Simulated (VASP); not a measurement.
# SnSe (I4mm) in VASP: a series of runs

The runs below take SnSe through single point, with LDA.

All numbers are computed with VASP 6.6.1; they aren't measurements. Logs are shortened: lines on timing, memory, paths and dates and some standing lists are left out, and cuts for length are marked.

### Step 1. The cell of the first run

It takes space group I4mm (No. 107, tetragonal). Conventional cell: a = 4.257 Å, b = 4.257 Å, c = 6.020 Å, α = 90.00°, β = 90.00°, γ = 90.00°. Sn (site symmetry 4mm) has 6 Se at 2.99 to 3.03 Å within 3.9 Å. Within 3.9 Å of Se (site symmetry 4mm) lie 6 Sn at 2.99 to 3.03 Å.

### Step 2. Single point, LDA

INCAR

```
ALGO     = Normal         # electronic algorithm
EDIFF    = 1E-6           # SCF threshold, eV
ENCUT    = 500            # plane-wave cutoff, eV
GGA_COMPAT= False        
ISIF     = 2              # what is computed and relaxed
ISMEAR   = 0              # smearing method
LASPH    = True           # aspherical terms in the spheres
LCHARG   = True           # write CHGCAR
LELF     = True           # ELF
LREAL    = False          # projectors in reciprocal space
LVHAR    = True         
LWAVE    = False          # write WAVECAR
NBANDS   = 17             # bands
NELM     = 120            # most SCF steps
PREC     = Accurate       # precision mode
SIGMA    = 0.01           # smearing width, eV
```

KPOINTS

```
k-points
0
Gamma
  6 6 6
```

POSCAR

```
SnSe
1.0
    0.0000000000      3.0100000000      3.0100000000
    3.0100000000      0.0000000000      3.0100000000
    3.0100000000      3.0100000000      0.0000000000
Sn Se
1 1
Direct
    0.0000000000      0.0000000000      0.0000000000
    0.5033222591      0.5033222591      0.4966777409
```

Potentials or basis: VASP PAW LDA potentials, release 64 (Sn_d, Se).

Run with:

```console
cat potpaw_LDA.64/Sn_d/POTCAR potpaw_LDA.64/Se/POTCAR > POTCAR
mpirun -np 1 vasp_std > vasp.out
```

OUTCAR:

```text
EDIFF = 1E-6
   ENCUT = 500
   ISIF = 2
   ISMEAR = 0
   LASPH = True
   LREAL = False
   NELM = 120
   PREC = Accurate

 ion  position               nearest neighbor table
   1  0.000  0.000  0.000-   2 2.99   2 3.01   2 3.01   2 3.01   2 3.01   2 3.03
   2  0.503  0.503  0.497-   1 2.99   1 3.01   1 3.01   1 3.01   1 3.01   1 3.03

  LATTYP: Found a face centered cubic cell.
 ALAT       =     6.0200000000

  Lattice vectors:

 A1 = (   0.0000000000,   3.0100000000,   3.0100000000)
 A2 = (   3.0100000000,   0.0000000000,   3.0100000000)
 A3 = (   3.0100000000,   3.0100000000,   0.0000000000)

Analysis of symmetry for initial positions (statically):
=====================================================================
 Subroutine PRICEL returns:
 Original cell was already a primitive cell.

 Routine SETGRP: Setting up the symmetry group for a
 face centered cubic supercell.

 Subroutine GETGRP returns: Found  8 space group operations
 (whereof  8 operations were pure point group operations)
 out of a pool of 48 trial point group operations.

The static configuration has the point symmetry C_4v.

Analysis of symmetry for dynamics (positions and initial velocities):
=====================================================================
 Subroutine PRICEL returns:
 Original cell was already a primitive cell.

 Routine SETGRP: Setting up the symmetry group for a
 face centered cubic supercell.

 Subroutine GETGRP returns: Found  8 space group operations
 (whereof  8 operations were pure point group operations)
 out of a pool of 48 trial point group operations.

The dynamic configuration has the point symmetry C_4v.

 Subroutine INISYM returns: Found  8 space group operations
 (whereof  8 operations are pure point group operations),
 and found     1 'primitive' translations

----------------------------------------------------------------------------------------

                                     Primitive cell

  volume of cell :      54.5418

  direct lattice vectors                    reciprocal lattice vectors
     0.000000000  3.010000000  3.010000000    -0.166112957  0.166112957  0.166112957
     3.010000000  0.000000000  3.010000000     0.166112957 -0.166112957  0.166112957
     3.010000000  3.010000000  0.000000000     0.166112957  0.166112957 -0.166112957

  length of vectors
     4.256782823  4.256782823  4.256782823     0.287716081  0.287716081  0.287716081

  position of ions in fractional coordinates (direct lattice)
     0.000000000  0.000000000  0.000000000
     0.503322259  0.503322259  0.496677741

  ion indices of the primitive-cell ions
   primitive index   ion index
                 1           1
                 2           2

----------------------------------------------------------------------------------------

 KPOINTS: k-points

Automatic generation of k-mesh.
 Grid dimensions read from file:
 generate k-points for:    6    6    6

 Generating k-lattice:

  Cartesian coordinates                     Fractional coordinates (reciprocal lattice)
    -0.027685493  0.027685493  0.027685493     0.166666667  0.000000000  0.000000000
     0.027685493 -0.027685493  0.027685493     0.000000000  0.166666667  0.000000000
     0.027685493  0.027685493 -0.027685493     0.000000000  0.000000000  0.166666667

  Length of vectors
     0.047952680  0.047952680  0.047952680

  Shift w.r.t. Gamma in fractional coordinates (k-lattice)
     0.000000000  0.000000000  0.000000000

 Subroutine IBZKPT returns following result:
 ===========================================

 Found     30 irreducible k-points:

 Following reciprocal coordinates:
            Coordinates               Weight
  0.000000  0.000000  0.000000      1.000000
  0.166667  0.000000  0.000000      8.000000
  0.333333  0.000000  0.000000      8.000000
  0.500000  0.000000  0.000000      4.000000
  0.166667  0.166667  0.000000      2.000000
  0.000000  0.166667  0.166667      4.000000
[... 16 lines left out ...]
  0.500000  0.333333  0.166667      8.000000
  0.166667  0.500000  0.333333      8.000000
 [... further k-points ...]
   k-points           NKPTS =     30   k-points in BZ     NKDIM =     30   number of bands    NBANDS=     17
   number of dos      NEDOS =    301   number of ions     NIONS =      2
   total plane-waves  NPLWV =  32768
   dimension x,y,z NGX =    32 NGY =   32 NGZ =   32
   dimension x,y,z NGXF=    64 NGYF=   64 NGZF=   64
   ions per type =               1   1
   NGX,Y,Z   is equivalent  to a cutoff of  12.50, 12.50, 12.50 a.u.
   NGXF,Y,Z  is equivalent  to a cutoff of  24.99, 24.99, 24.99 a.u.
 SYSTEM =  unknown system
   PREC   = accura    normal or accurate (medium, high low for compatibility)
   ISTART =      0    job   : 0-new  1-cont  2-samecut
   ICHARG =      2    charge: 1-file 2-atom 10-const
   ISPIN  =      1    spin polarized calculation?
   LNONCOLLINEAR =      F non collinear calculations
   LSORBIT =      F    spin-orbit coupling
   LASPH  =      T    aspherical Exc in radial PAW
   ENCUT  =  500.0 eV  36.75 Ry    6.06 a.u.   7.76  7.76  7.76*2*pi/ulx,y,z
   NELM   =    120;   NELMIN=  2; NELMDL= -5     # of ELM steps
   EDIFF  = 0.1E-05   stopping-criterion for ELM
   LREAL  =      F    real-space projection
   EDIFFG = 0.1E-04   stopping-criterion for IOM
   NSW    =      0    number of steps for IOM
   IBRION =     -1    ionic relax: 0-MD 1-quasi-New 2-CG
   NFREE  =      0    steps in history (QN), initial steepest desc. (CG)
   ISIF   =      2    stress and relaxation
   ISYM   =      2    0-nonsym 1-usesym 2-fastsym
   POTIM  = 0.5000    time-step for ionic-motion
   TEBEG  =    0.0;   TEEND  =   0.0 temperature during run
   PSTRESS=    0.0 pullay stress
   NELECT =      20.0000    total number of electrons
   NUPDOWN=      -1.0000    fix difference up-down
   EMIN   =  10.00;   EMAX   =-10.00  energy-range for DOS
   EFERMI =   0.00;   METHOD = LEGACY
   ISMEAR =     0;   SIGMA  =   0.01  broadening in eV -4-tet -1-fermi 0-gaus
   EFERMI_NEDOS =   21; number of points for ismear=-14 and -15
   IALGO  =     38    algorithm
   IMIX   =      4    mixing-type and parameters
     AMIX     =   0.40;   BMIX     =  1.00
     AMIX_MAG =   1.60;   BMIX_MAG =  1.00
  volume/ion in A,a.u.               =      27.27       184.03
  Fermi-wavevector in a.u.,A,eV,Ry     =   1.171768  2.214321 18.681350  1.373040
  Thomas-Fermi vector in A             =   2.308207
   LORBIT       =      0    0 simple, 1 ext, 2 COOP (PROOUT), +10 PAW based schemes
   GGA     = CA    functional components
   LHFCALC =     F    Hartree Fock is set to
   AEXX    =    0.0000 exact exchange contribution
   IVDW    =     0    specifies the selected vdW correction
   LEPSILON=     F    determine dielectric tensor
   LRPA    =     F    only Hartree local field effects (RPA)
 non-spin polarized calculation
 Gauss-broadening in eV      SIGMA  =   0.01
  energy-cutoff  :      500.00
  volume of cell :       54.54
 maximum number of plane-waves:      1411
   NGX = 15   NGY = 15   NGZ = 15

 number of electron      20.0000005 magnetization

 Free energy of the ion-electron system (eV)
  ---------------------------------------------------
  ext. energy  EPLUGINS =         0.00000000
  ---------------------------------------------------
  free energy    TOTEN  =        -9.49326235 eV

  energy without entropy =       -9.49326235  energy(sigma->0) =       -9.49326235

 E-fermi :   5.3740     XC(G=0):  -9.8861

 val. band max:        5.3214146931   @ k =   0.5000   0.0000   0.0000
 cond. band min:       5.9458940987   @ k =   0.5000   0.0000   0.0000
 fundamental gap:      0.6244794055
 Fermi energy:         5.3740139097

 k-point     1 :       0.0000    0.0000    0.0000
  band No.  band energies     occupation
      1     -16.0800      2.00000
      2     -16.0800      2.00000
      3     -16.0776      2.00000
      4     -16.0776      2.00000
      5     -16.0776      2.00000
      6      -8.4612      2.00000
[... 9 lines left out ...]
     16      11.2881      0.00000
     17      13.5911      0.00000

 k-point     2 :       0.1667    0.0000    0.0000
  band No.  band energies     occupation
      1     -16.0817      2.00000
      2     -16.0817      2.00000
      3     -16.0769      2.00000
      4     -16.0746      2.00000
      5     -16.0746      2.00000
      6      -8.2705      2.00000
[... 9 lines left out ...]
     16      11.9108      0.00000
     17      15.2592      0.00000

 k-point     3 :       0.3333    0.0000    0.0000
  band No.  band energies     occupation
      1     -16.0857      2.00000
      2     -16.0857      2.00000
      3     -16.0757      2.00000
      4     -16.0680      2.00000
      5     -16.0680      2.00000
      6      -7.8140      2.00000
[... 9 lines left out ...]
     16      13.5417      0.00000
     17      17.1467      0.00000

 k-point     4 :       0.5000    0.0000    0.0000
  band No.  band energies     occupation
      1     -16.0877      2.00000
      2     -16.0877      2.00000
      3     -16.0751      2.00000
      4     -16.0647      2.00000
      5     -16.0647      2.00000
      6      -7.5267      2.00000
[... 9 lines left out ...]
     16      15.6411      0.00000
     17      15.6412      0.00000
[... 343 lines left out ...]
      1     -16.1090      2.00000
      2     -16.0843      2.00000
      3     -16.0722      2.00000
      4     -16.0596      2.00000
      5     -16.0595      2.00000
      6      -7.2507      2.00000
[... 9 lines left out ...]
     16      16.9716      0.00000
     17      18.0680      0.00000

 k-point    23 :       0.5000    0.3333    0.1667
  band No.  band energies     occupation
      1     -16.0952      2.00000
      2     -16.0798      2.00000
      3     -16.0772      2.00000
      4     -16.0662      2.00000
      5     -16.0643      2.00000
      6      -7.4966      2.00000
[... 9 lines left out ...]
     16      15.3666      0.00000
     17      15.8809      0.00000

 k-point    24 :       0.1667    0.5000    0.3333
  band No.  band energies     occupation
      1     -16.0952      2.00000
      2     -16.0798      2.00000
      3     -16.0772      2.00000
      4     -16.0662      2.00000
      5     -16.0644      2.00000
      6      -7.4967      2.00000
[... 9 lines left out ...]
     16      15.3663      0.00000
     17      15.8810      0.00000

 [... further k-points ...]

------------------------ aborting loop because EDIFF is reached ----------------------------------------

  FORCE on cell =-STRESS in cart. coord.  units (eV):
  Direction    XX          YY          ZZ          XY          YZ          ZX
  --------------------------------------------------------------------------------------
  -------------------------------------------------------------------------------------
  Total       -1.2197026     -1.2197026     -1.2159510      0.0000000      0.0000000     -0.0000000
  in kB      -35.8290293    -35.8290293    -35.7188254      0.0000000      0.0000000     -0.0000000
  external PRESSURE =     -35.7922946 kB  Pullay stress =       0.0000000 kB

 VOLUME and BASIS-vectors are now :
 -----------------------------------------------------------------------------
  energy-cutoff  :      500.00
  volume of cell :       54.54
      direct lattice vectors                 reciprocal lattice vectors
     0.000000000  3.010000000  3.010000000    -0.166112957  0.166112957  0.166112957
     3.010000000  0.000000000  3.010000000     0.166112957 -0.166112957  0.166112957
     3.010000000  3.010000000  0.000000000     0.166112957  0.166112957 -0.166112957

 POSITION                                       TOTAL-FORCE (eV/Angst)
 -----------------------------------------------------------------------------------
      0.00000      0.00000      0.00000         0.000000      0.000000     -0.004801
      3.01000      3.01000      3.03000         0.000000      0.000000      0.004801
 -----------------------------------------------------------------------------------
    total drift:                                0.000000      0.000000     -0.000124

  FREE ENERGIE OF THE ION-ELECTRON SYSTEM (eV)
  ---------------------------------------------------
  free  energy   TOTEN  =        -9.4932623546 eV

  energy  without entropy=       -9.4932623546  energy(sigma->0) =       -9.49326235
```

Wall time 12 s (1 thread of Intel Xeon 8481C, shared host); peak memory 0.17 GiB.

What came out:

- Free energy: -9.4933 eV
- Pressure: -3.6 GPa
- Largest force: 0.005 eV/Å
- Band gap on the k mesh: 0.62 eV

Forces in eV/Å, atoms in the order of the input:
```
Sn   0.000  0.000 -0.005
Se   0.000  0.000  0.005
```

Levels at points of the mesh, in eV from the valence-band top:
| k point | band 8 | band 9 | band 10 | band 11 | band 12 | band 13 |
| --- | --- | --- | --- | --- | --- | --- |
| (0.00, 0.00, 0.00) | -2.08 | -2.08 | -2.08 | 4.31 | 4.31 | 4.32 |
| (0.50, 0.00, 0.00) | -1.82 | -1.82 | 0.00 | 0.62 | 1.29 | 1.29 |
| (0.50, 0.50, 0.00) | -5.37 | -3.53 | -3.53 | 3.09 | 5.35 | 5.35 |
| (0.00, 0.50, 0.50) | -5.38 | -3.53 | -3.53 | 3.08 | 5.35 | 5.35 |

Caveat: the cell stands under tension; semilocal functionals underestimate gaps, and a narrow one can read as zero; spin-orbit coupling is left out, which moves the levels of the heavy elements. A k mesh can miss the band edges.

### Step 3. Single point, LDA

INCAR

```
PREC = Accurate
ENCUT = 500
EDIFF = 1E-6
ISMEAR = 0
SIGMA = 0.01
LREAL = False
LASPH = True
NELM = 120
ALGO = Normal
ISIF = 2
LWAVE = False
LCHARG = False
GGA = CA
NBANDS = 17
GGA_COMPAT = False
```

KPOINTS

```
regular mesh
0
Gamma
  6 6 6
```

POSCAR: that of step 2 with these lines changed.

```diff
@@ -9,2 +9,2 @@
     0.0000000000      0.0000000000      0.0000000000
-    0.5033222591      0.5033222591      0.4966777409
+    0.4966777409      0.4966777409      0.5033222591
```

Potentials or basis: VASP PAW LDA potentials, release 64 (Sn_d, Se).

Run with:

```console
cat potpaw_LDA.64/Sn_d/POTCAR potpaw_LDA.64/Se/POTCAR > POTCAR
mpirun -np 1 vasp_std > vasp.out
```

It took 17 s on 1 thread of Intel Xeon 8481C, shared host; peak memory 0.17 GiB.

The run converged. Its results:

```yaml
Free_energy: -9.4933 eV
Pressure: -3.6 GPa
Largest_force: 0.005 eV/Å
Band_gap_on_the_k_mesh: 0.62 eV
```

Forces on the atoms (eV/Å):
```
Sn   0.000  0.000  0.005
Se   0.000  0.000 -0.005
```

Levels at points of the mesh, in eV from the valence-band top:
```tsv
k point	band 7	band 8	band 9	band 10	band 11	band 12	band 13	band 14
(0.00, 0.00, 0.00)	-5.09	-2.08	-2.08	-2.08	4.31	4.31	4.32	5.96
(0.50, 0.00, 0.00)	-8.01	-1.82	-1.82	0.00	0.62	1.29	1.29	8.25
(0.50, 0.50, 0.00)	-6.02	-5.37	-3.53	-3.53	3.09	5.35	5.35	5.97
(0.00, 0.50, 0.50)	-6.01	-5.38	-3.53	-3.53	3.08	5.35	5.35	5.97
```

Caveat: the cell stands under tension; semilocal functionals underestimate gaps, and a narrow one can read as zero; spin-orbit coupling is left out, which moves the levels of the heavy elements. A k mesh can miss the band edges.
